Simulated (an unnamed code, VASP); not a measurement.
Two plane-wave programs on Si15Rh

```xyz
16
Lattice="0.0000 5.4370 5.4370 5.4370 0.0000 5.4370 5.4370 5.4370 0.0000" Properties=species:S:1:pos:R:3 pbc="T T T"
Rh    5.4370    5.4370   10.8740
Si    8.1555    8.1555   10.8641
Si    8.1555   10.8641    8.1555
Si    5.4469    8.1555    8.1555
Si   10.8641    8.1555    8.1555
Si    8.1555    5.4469    8.1555
Si    8.1555    8.1555    5.4469
Si    5.4370    5.4370    5.4370
Si    1.3399    1.3399    1.3399
Si    4.0971    4.0971    1.3399
Si    4.0971    1.3399    4.0971
Si    6.7956    4.0784    4.0784
Si    1.3399    4.0971    4.0971
Si    4.0784    6.7956    4.0784
Si    4.0784    4.0784    6.7956
Si    6.7956    6.7956    6.7956
```

Alike in both runs: task single point; functional PBEsol; k mesh 3 × 3 × 3; occupations gaussian, width 0.05 eV; no spin polarisation; Hubbard terms Rh d U = 4.0 eV.

```csv
,VASP,unnamed code
version,VASP 6.6.1,unnamed code
potentials or method,"VASP PAW PBE potentials, release 64 (Rh_sv_GW, Si)","scalar-relativistic, plane waves, PAW"
plane-wave cutoff (eV),620,420
valence electrons in the cell,77,77
```

The unnamed code gave:

* gap on the k mesh at the Fermi level (eV): none
* pressure (GPa): -1.3
* rms of the force components (eV/Å): 0.005

Which values does VASP return?

gap on the k mesh at the Fermi level (eV): none; pressure (GPa): -1.2; rms of the force components (eV/Å): 0.029.

VASP's potentials were made for PBE, not for PBEsol. The programs project onto different local orbitals, so the same U acts differently, and such runs can settle in different states. Atom by atom the forces differ by 0.033 eV/Å (rms over components). A gap of «none» marks a metal or a gap that the smearing closes. The unnamed code's warnings: filled band counts differ across k points.

Cost of the runs:

- unnamed code: 3.9 s of wall time on 4 threads of an Intel Xeon Platinum 8259CL (Skylake/Cascade Lake), started by `dft run input.yaml --threads 4 --pin off --max-ram 8192MiB --backend cpu --events-out ev --progress --plain --runs-dir out`.

Each time is that of a single run on a host shared with other jobs, which can slow it. A run may also have computed things that aren't shown. The unnamed code was a development build.
